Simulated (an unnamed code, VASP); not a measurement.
Two plane-wave programs on InGa3N4

```
In Ga N
1.0
     3.26423    0.00000    0.00000
    -1.63211    2.82690    0.00000
     0.00000    0.00000   10.71453
In Ga N
1 3 4
Direct
  0.00000 0.00000 0.99785
  0.66667 0.33333 0.25936
  0.66667 0.33333 0.73801
  0.00000 0.00000 0.49854
  0.66667 0.33333 0.07986
  0.66667 0.33333 0.55610
  0.00000 0.00000 0.31671
  0.00000 0.00000 0.79536
```

Alike in both runs: task single point; functional PBEsol; k mesh 9 × 9 × 4; occupations gaussian, width 0.05 eV; no spin polarisation.

|  | VASP | unnamed code |
| --- | --- | --- |
| version | VASP 6.6.1 | unnamed code |
| potentials or method | VASP PAW PBE potentials, release 64 (In_d, Ga_d, N) | scalar-relativistic, plane waves, PAW |
| plane-wave cutoff (eV) | 600 | 420 |
| valence electrons in the cell | 72 | 72 |

The unnamed code gave:

- gap on the k mesh at the Fermi level (eV): 0.68
- least direct gap on the mesh (eV): 0.68
- pressure (GPa): 0.0
- rms of the force components (eV/Å): 0.000

What did VASP give for the same quantities?

gap on the k mesh at the Fermi level (eV): 0.67; least direct gap on the mesh (eV): 0.67; pressure (GPa): -0.2; rms of the force components (eV/Å): 0.009.

VASP's potentials were made for PBE, not for PBEsol, and the unnamed code warns of the same on its side. Atom by atom the forces differ by 0.009 eV/Å (rms over components).

Run times:

|  | VASP | unnamed code |
| --- | --- | --- |
| wall time | not given | 1.9 s |
| run on | 1 core | 4 threads |
| processor | virtual AMD Turin | AMD EPYC 9R45 (Zen 5) |
| launch command | `mpirun -np 1 vasp_std > vasp.out` | `dft run input.yaml --threads 4 --pin off --max-ram 8192MiB --backend cpu --events-out ev --progress --plain --runs-dir out` |

Each run was timed once on a shared host, so it is rough. A time includes anything else that the run computed. The unnamed code was a development build.
